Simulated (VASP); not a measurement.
A run of VASP 6.6.1 is set up as follows.

The input INCAR:

```
ALGO = Normal ; EDIFF = 1E-8
ENCUT = 600 ; GGA = PE
GGA_COMPAT = False ; IBRION = 8
ISIF = 2 ; ISMEAR = 0
LASPH = True ; LCHARG = False
LEPSILON = True ; LREAL = False
LWAVE = False ; NBANDS = 15
NELM = 120 ; NSW = 1
PREC = Accurate ; SIGMA = 0.01
```

File KPOINTS:

```
k-points
0
Gamma
  8 8 8
```

POSCAR

```
SrO
1.0
    0.0000000000      2.5323344001      2.5323344001
    2.5323344001      0.0000000000      2.5323344001
    2.5323344001      2.5323344001      0.0000000000
Sr O
1 1
Direct
    0.0000000000      0.0000000000      0.0000000000
    0.5000000000      0.5000000000      0.5000000000
```

Potentials or basis: VASP PAW PBE potentials, release 64 (Sr_sv, O).

The run is started by

```console
$ cat potpaw_PBE.64/Sr_sv/POTCAR potpaw_PBE.64/O/POTCAR > POTCAR
$ mpirun -np 1 vasp_std > vasp.out
```

Task: Predict the electronic dielectric tensor (diagonal).

Result: 3.84.

Task: Predict the Born charges (mean of the diagonal).

Result: Sr +2.48; O -2.48 e.

Task: Estimate the highest phonon frequency at Γ, LO-TO splitting left out.

Result: 241 cm⁻¹.

Born effective charge tensors (e):
atom 1, Sr
```
2.48 0.00 0.00
0.00 2.48 0.00
0.00 0.00 2.48
```
atom 2, O
```
-2.48  0.00  0.00
 0.00 -2.48  0.00
 0.00  0.00 -2.48
```

Caveat: the cell stands under pressure or tension, which shifts response properties.

The PBE phonon run behind this took 8.6 min (wall time) on one MPI rank of Intel Xeon 8481C. The host was shared with other jobs.
